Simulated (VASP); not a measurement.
A run of VASP 6.6.1 is set up as follows.

Contents of INCAR:

```
SYSTEM = In3GaAs4
PREC = Accurate ; ENCUT = 600
EDIFF = 1E-6 ; ISMEAR = 0
SIGMA = 0.1 ; LREAL = .FALSE.
LASPH = .TRUE. ; NELM = 60
ALGO = Fast ; ISIF = 3
LWAVE = .FALSE. ; LCHARG = .FALSE.
GGA = PE ; IBRION = 2
NSW = 100 ; EDIFFG = -0.01
KPAR = 4
```

File KPOINTS:

```
regular mesh
0
G
  12 12 4
  0 0 0
```

Contents of POSCAR:

```
In3GaAs4
1.0
    4.2879793000      0.0000000000      0.0000000000
   -2.1439896000      3.7134990000      0.0000000000
    0.0000000000      0.0000000000     14.1359642000
In Ga As
3 1 4
Direct
    0.0000000000      0.0000000000      0.2505330000
    0.6666667000      0.3333333000      0.9945090000
    0.6666667000      0.3333333000      0.5067100000
    0.0000000000      0.0000000000      0.7507420000
    0.0000000000      0.0000000000      0.4398130000
    0.0000000000      0.0000000000      0.9278470000
    0.6666667000      0.3333333000      0.1838190000
    0.6666667000      0.3333333000      0.6970260000
```

Potentials or basis: VASP PAW PBE potentials, release 64 (In_d, Ga_d, As).

Launch:

```console
$ cat potpaw_PBE.64/In_d/POTCAR potpaw_PBE.64/Ga_d/POTCAR potpaw_PBE.64/As/POTCAR > POTCAR
$ mpirun -np 4 vasp_std > vasp.out
```

Predict the band gap on the k mesh.

zero (filled and empty bands touch).

Estimate the relaxed volume.

28.19 Å³/atom.

Predict the relaxed cell.

a = 4.291 Å, b = 4.291 Å, c = 14.145 Å, α = 90.00°, β = 90.00°, γ = 120.00°.

Forces in eV/Å, atoms in the order of the input:
```
In   0.000  0.000 -0.001
In   0.000  0.000 -0.002
In   0.000  0.000 -0.005
Ga   0.000  0.000  0.003
As   0.000  0.000  0.002
As   0.000  0.000  0.004
As   0.000  0.000  0.002
As   0.000  0.000 -0.004
```

Caveat: semilocal functionals underestimate gaps, and a narrow one can read as zero; spin-orbit coupling is left out, which moves the levels of the heavy elements.

The PBE cell relaxation behind this (8 atoms in its input) took 9.4 min of wall time on 4 MPI ranks of virtual AMD Turin. The host was shared, so the time is rough.
